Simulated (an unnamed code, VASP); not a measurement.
**GeH: VASP beside the unnamed code**

INCAR

```
PREC = Accurate
ENCUT = 410
EDIFF = 1E-6
ISMEAR = -1
SIGMA = 0.02
LREAL = F
LASPH = T
NELM = 120
ALGO = Normal
ISIF = 2
LWAVE = F
LCHARG = F
LDIPOL = T
IDIPOL = 3
DIPOL = 0.5 0.5 0.319
GGA = PE
NBANDS = 23
GGA_COMPAT = F
NELMDL = -8
```

Contents of KPOINTS:

```
Automatic mesh
0
Gamma
  12 12 1
```

POSCAR

```
GeH
1.0
    4.1722903841      0.0000000000      0.0000000000
   -2.0861451921      3.4743360237      0.0000000000
    0.0000000000      0.0000000000     31.3716000000
Ge H
2 2
Direct
    0.3315502561      0.6631005122      0.3300003735
    0.6684497439      0.3368994878      0.3075189115
    0.3309943981      0.6619887961      0.3789782116
    0.6690056019      0.3380112039      0.2585410734
```

Input for the unnamed code:

```yaml
crystal:
  lattice:
    - [4.1722903841, 0.0, 0.0]
    - [-2.0861451921, 3.4743360237, 0.0]
    - [0.0, 0.0, 31.3716]
  atoms:
    - { symbol: Ge, position: [0.3315502561, 0.6631005122, 0.3300003735] }
    - { symbol: Ge, position: [0.6684497439, 0.3368994878, 0.3075189115] }
    - { symbol: H, position: [0.3309943981, 0.6619887961, 0.3789782116] }
    - { symbol: H, position: [0.6690056019, 0.3380112039, 0.2585410734] }
  periodic: [true, true, false]
kpoints:
  mp_grid: { grid: [12, 12, 1] }
  band_path:
    path: [[0.0, 0.0, 0.0], [0.5, 0.0, 0.0], [0.3333333333, 0.3333333333, 0.0]]
    npoints: 1
hamiltonian:
  xc: pbe
scf:
  occupations: { method: fermi_dirac, width: 0.02 }
  n_extra_bands: 5
output:
  forces: true
  stress: true
  eigenvalues: true
  write_density: true
  write_potential: true
  elf: true
  volumetric_format: npy
```

Change from the starting cell: uniaxial x strain +4.0%.

Alike in both runs: task single point; functional PBE; k mesh 12 × 12 × 1; occupations fermi-dirac, width 0.02 eV; no spin polarisation.

```csv
,VASP,unnamed code
version,VASP 6.6.1,unnamed code
potentials or method,"VASP PAW PBE potentials, release 64 (Ge_d, H)","plane waves, PAW"
plane-wave cutoff (eV),410,420
valence electrons in the cell,30,30
```

```tsv
	VASP	unnamed code	unnamed code less VASP
gap on the k mesh at the Fermi level (eV)	0.77	0.76	-0.005
rms of the force components (eV/Å)	0.098	0.111	+0.0123
```

Atom by atom the forces differ by 0.014 eV/Å (rms over components). With one functional, cell and mesh, what is left measures potentials, basis and numerics. The unnamed code's warnings: xc potential rough in thin density.

Time and hardware:

- unnamed code: 11 s of wall time on 2 threads of an AMD EPYC 7R13 (Zen 3), started by `dft run input.yaml --threads 2 --pin off --max-ram 20275MiB --backend cpu --events-out ev --progress --plain --runs-dir out`.

Each run was timed once on a host shared with other jobs, which can slow it. A time includes anything else that the run computed. The unnamed code was a development build.
